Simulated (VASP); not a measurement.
Wanted: the native input for a VASP 6.6.1 run.

| Quantity | Value |
| --- | --- |
| Task | single point |
| Functional | r2SCAN |
| Potentials or basis | VASP PAW PBE potentials, release 64 (Cr_pv) |
| Cutoff | 550 eV |
| k mesh | 12 × 12 × 12 |
| Occupations | fermi-dirac, width 0.05 eV |
| Spin | collinear spin, antiferromagnetic start |
| Starting moments | [3.171, -3.171] μB |
| Dipole correction | no |
| Further INCAR settings | ALGO = Normal; EDIFF = 1e-06; NBANDS = 23 |

Cr:

```
CELL_PARAMETERS angstrom
0.00000 2.48891 2.48891
2.48891 0.00000 2.48891
2.48891 2.48891 0.00000
ATOMIC_POSITIONS crystal
Cr 0.00000 0.00000 0.00000
Cr 0.50000 0.50000 0.50000
```

This isn't the form of Cr at room conditions, which is bcc.

One way to write it, as run:

POSCAR

```
Cr
1.0
    0.0000000000      2.4889116669      2.4889116669
    2.4889116669      0.0000000000      2.4889116669
    2.4889116669      2.4889116669      0.0000000000
Cr
2
Direct
    1.0000000000      0.0000000000      0.0000000000
    0.5000000000      0.5000000000      0.5000000000
```

INCAR.step1

```
ALGO     = Normal         # electronic algorithm
EDIFF    = 1E-5           # SCF threshold, eV
ENCUT    = 550            # plane-wave cutoff, eV
GGA      = PE             # functional
GGA_COMPAT= False        
ISMEAR   = -1             # smearing method
ISPIN    = 2              # spin polarisation
LASPH    = True           # aspherical terms in the spheres
LCHARG   = False          # write CHGCAR
LMAXMIX  = 4              # l up to which the mixer works
LREAL    = False          # projectors in reciprocal space
LWAVE    = True           # write WAVECAR
MAGMOM   = 3.171 -3.171   # initial moments
NBANDS   = 23             # bands
NELM     = 200            # most SCF steps
PREC     = Accurate       # precision mode
SIGMA    = 0.05           # smearing width, eV
```

INCAR.step2

```
ALGO     = Normal         # electronic algorithm
EDIFF    = 1E-6           # SCF threshold, eV
ENCUT    = 550            # plane-wave cutoff, eV
GGA_COMPAT= False        
ISIF     = 2              # what is computed and relaxed
ISMEAR   = -1             # smearing method
ISPIN    = 2              # spin polarisation
ISTART   = 1            
LASPH    = True           # aspherical terms in the spheres
LCHARG   = False          # write CHGCAR
LMAXMIX  = 4              # l up to which the mixer works
LMIXTAU  = True         
LORBIT   = 11             # projections on sites
LREAL    = False          # projectors in reciprocal space
LWAVE    = False          # write WAVECAR
MAGMOM   = 3.171 -3.171   # initial moments
METAGGA  = R2SCAN         # meta-GGA
NBANDS   = 23             # bands
NELM     = 200            # most SCF steps
PREC     = Accurate       # precision mode
SIGMA    = 0.05           # smearing width, eV
```

KPOINTS

```
k-points
0
Gamma
  12 12 12
```

Potentials or basis: VASP PAW PBE potentials, release 64 (Cr_pv).

The run is started by

```console
$ cat potpaw_PBE.64/Cr_pv/POTCAR > POTCAR
$ cp INCAR.step1 INCAR
$ mpirun -np 1 vasp_std > vasp.out
$ cp INCAR.step2 INCAR
$ mpirun -np 1 vasp_std > vasp.out
```

Results of the run:

```
Pressure                                              : 2.6 GPa
Band gap on the k mesh                                : zero (filled and empty bands overlap)
Net moment                                            : 0.00 μB per cell
Site moments                                          : Cr +3.33, -3.33 μB
Valence electrons inside the program's atomic spheres : Cr 11.06
```

Caveat: the antiferromagnetic order is the one typed at the start, and another may lie lower; the PAW data sets were made with another functional, which shifts forces and pressure a little.

Wall time 6.7 min on 1 thread of AMD EPYC 7R13 Processor (Zen 3), with other jobs on the host, peak memory 0.19 GiB.
